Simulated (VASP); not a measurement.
W: single point with LDA

The system is W.

```
W
1.0
    -1.51942    1.51942    1.51942
     1.51942   -1.51942    1.51942
     1.51942    1.51942   -1.51942
W
1
Cartesian
  0.0000 0.0000 0.0000
```

```json
{
  "Program": "VASP 6.6.1",
  "Task": "single point",
  "Functional": "LDA",
  "Potentials or basis": "VASP PAW LDA potentials, release 64 (W_sv)",
  "Cutoff": "500 eV",
  "k mesh": "18 × 18 × 18",
  "Occupations": "gaussian, width 0.1 eV",
  "Spin": "no spin polarisation",
  "Dipole correction": "no",
  "Further INCAR settings": "ALGO = Normal; EDIFF = 1e-06; NBANDS = 13"
}
```

* Pressure: 41.0 GPa
* Band gap on the k mesh: zero (bands 7 and 8 overlap by 7.58 eV)

Levels at points of the mesh, in eV from the Fermi level:
| k point | band 4 | band 5 | band 6 | band 7 | band 8 | band 9 | band 10 | band 11 |
| --- | --- | --- | --- | --- | --- | --- | --- | --- |
| (0.00, 0.00, 0.00) | -37.21 | -10.20 | -1.50 | -1.50 | -1.50 | 2.47 | 2.47 | 14.81 |
| (0.50, 0.00, 0.00) | -37.23 | -7.11 | -4.24 | 1.36 | 2.47 | 3.58 | 7.30 | 11.85 |
| (0.50, 0.50, 0.50) | -38.54 | -6.92 | -6.92 | 6.08 | 6.08 | 6.08 | 9.42 | 9.42 |

It took 19 s on 1 thread of Intel Xeon 8481C, on a shared host, peak memory 0.15 GiB.

Caveat: the cell stands under pressure; spin-orbit coupling is left out, which moves the levels of the heavy elements.
